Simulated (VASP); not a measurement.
Here is a VASP 6.6.1 calculation.

Contents of INCAR:

```
  PREC = Accurate
  ENCUT = 520
  EDIFF = 1E-7
  ISMEAR = -1
  SIGMA = 0.1
  LREAL = False
  LASPH = True
  NELM = 80
  ALGO = Normal
  ISIF = 2
  LWAVE = False
  LCHARG = False
  GGA = B5
  ALDAX = 1.0
  AGGAX = 1.0
  AGGAC = 1.0
  ALDAC = 0.0
  NBANDS = 25
```

Contents of KPOINTS:

```
Automatic mesh
0
Gamma
  9 9 13
```

POSCAR

```
Cr
1.0
    4.2904483591      0.0000000000      0.0000000000
   -2.1452241795      3.7156372726      0.0000000000
    0.0000000000      0.0000000000      2.3063993473
Cr
3
Direct
    1.0000000000      0.0000000000      0.0000000000
    0.3333333333      0.6666666667      0.5000000000
    0.6666666667      0.3333333333      0.5000000000
```

Potentials or basis: VASP PAW PBE potentials, release 64 (Cr_pv).

Command:

```console
$ cat potpaw_PBE.64/Cr_pv/POTCAR > POTCAR
$ mpirun -np 1 vasp_std > vasp.out
```

Problem. Predict the pressure.

Solution. -0.1 GPa.

Problem. What does it give for the band gap on the k mesh?

Solution. Zero (bands 18 and 19 overlap by 0.80 eV).

Caveat: the PAW data sets were made with another functional, which shifts forces and pressure a little; the run has no spin polarisation. Spin polarisation is off, so any magnetic state and its effect on volume and gap are missing.

Run time: the BLYP single point behind this (3 atoms in its input) took 50 s on one MPI rank of Intel Xeon 6975P-C (Granite Rapids). The host was shared, so the time is rough.
